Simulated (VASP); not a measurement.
Wanted: the native input for a VASP 6.6.1 run.

```yaml
Task: single point
Functional: PBEsol
Potentials_or_basis: VASP PAW PBE potentials, release 64 (Hf_pv, C)
Cutoff: 600 eV
k_mesh: 12 × 12 × 12
Occupations: gaussian, width 0.05 eV
Spin: no spin polarisation
Dipole_correction: no
Further_INCAR_settings: ALGO = Normal; EDIFF = 1e-06; NBANDS = 14
```

The structure of HfC lies in POSCAR:

```
HfC
1.0
    0.0000000000      2.3327250949      2.3327250949
    2.3327250949      0.0000000000      2.3327250949
    2.3327250949      2.3327250949      0.0000000000
Hf C
1 1
Direct
    0.5000000000      0.5000000000      0.5000000000
    0.0000000000      0.0000000000      0.0000000000
```

One way to write it, as run:

INCAR

```
PREC = Accurate
ENCUT = 600
EDIFF = 1E-6
ISMEAR = 0
SIGMA = 0.05
LREAL = F
LASPH = T
NELM = 120
ALGO = Normal
ISIF = 2
LWAVE = F
LCHARG = F
GGA = PS
NBANDS = 14
GGA_COMPAT = F
```

KPOINTS

```
Automatic mesh
0
Gamma
  12 12 12
```

Potentials or basis: VASP PAW PBE potentials, release 64 (Hf_pv, C).

Run with:

```console
$ cat potpaw_PBE.64/Hf_pv/POTCAR potpaw_PBE.64/C/POTCAR > POTCAR
$ mpirun -np 1 vasp_std > vasp.out
```

Results of the run:

```
Pressure               : -9.3 GPa
Band gap on the k mesh : zero (bands 7 and 8 overlap by 1.44 eV)
```

Caveat: the cell stands under tension; the PAW data sets were made with another functional, which shifts forces and pressure a little; spin-orbit coupling is left out, which moves the levels of the heavy elements.

Run time: 22 s on 1 thread of Intel Xeon 8259CL, on a shared host, peak memory 0.18 GiB.
